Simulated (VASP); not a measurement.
Write the native input for VASP 6.6.1 that does the following.

```yaml
Task: single point
Functional: PBE
Potentials_or_basis: VASP PAW PBE potentials, release 64 (Co_sv, Al)
Cutoff: 690 eV
k_mesh: 11 × 11 × 6
Occupations: fermi-dirac, width 0.08 eV
Spin: no spin polarisation
Dipole_correction: no
Further_INCAR_settings: ALGO = Normal; EDIFF = 1e-06; NBANDS = 28
```

The structure of AlCo (NiAs type) lies in POSCAR:

```
AlCo
1.0
    2.6030068872      0.0000000000      0.0000000000
   -1.3015034436      2.2542700905      0.0000000000
    0.0000000000      0.0000000000      7.3750451087
Co Al
2 2
Direct
    0.0000000000      0.0000000000      0.0000000000
    0.0000000000      0.0000000000      0.5000000000
    0.3333333333      0.6666666667      0.2500000000
    0.6666666667      0.3333333333      0.7500000000
```

One way to write it, as run:

INCAR

```
PREC     = Accurate       # precision mode
ENCUT    = 690            # plane-wave cutoff, eV
EDIFF    = 1E-6           # SCF threshold, eV
ISMEAR   = -1             # smearing method
SIGMA    = 0.08           # smearing width, eV
LREAL    = F              # projectors in reciprocal space
LASPH    = T              # aspherical terms in the spheres
NELM     = 120            # most SCF steps
ALGO     = Normal         # electronic algorithm
ISIF     = 2              # what is computed and relaxed
LWAVE    = F              # write WAVECAR
LCHARG   = F              # write CHGCAR
GGA      = PE             # functional
NBANDS   = 28             # bands
GGA_COMPAT= F
```

KPOINTS

```
Automatic mesh
0
Gamma
  11 11 6
```

Potentials or basis: VASP PAW PBE potentials, release 64 (Co_sv, Al).

Command:

```sh
$ cat potpaw_PBE.64/Co_sv/POTCAR potpaw_PBE.64/Al/POTCAR > POTCAR
$ mpirun -np 1 vasp_std > vasp.out
```

Results of the run:

```yaml
Pressure: 24.3 GPa
Band_gap_on_the_k_mesh: zero (bands 20 and 21 overlap by 1.54 eV)
```

Caveat: the cell stands under pressure; the run has no spin polarisation.

It took 55 s on 1 thread of Intel(R) Xeon(R) 6975P-C (Granite Rapids) (shared host), peak memory 0.24 GiB.
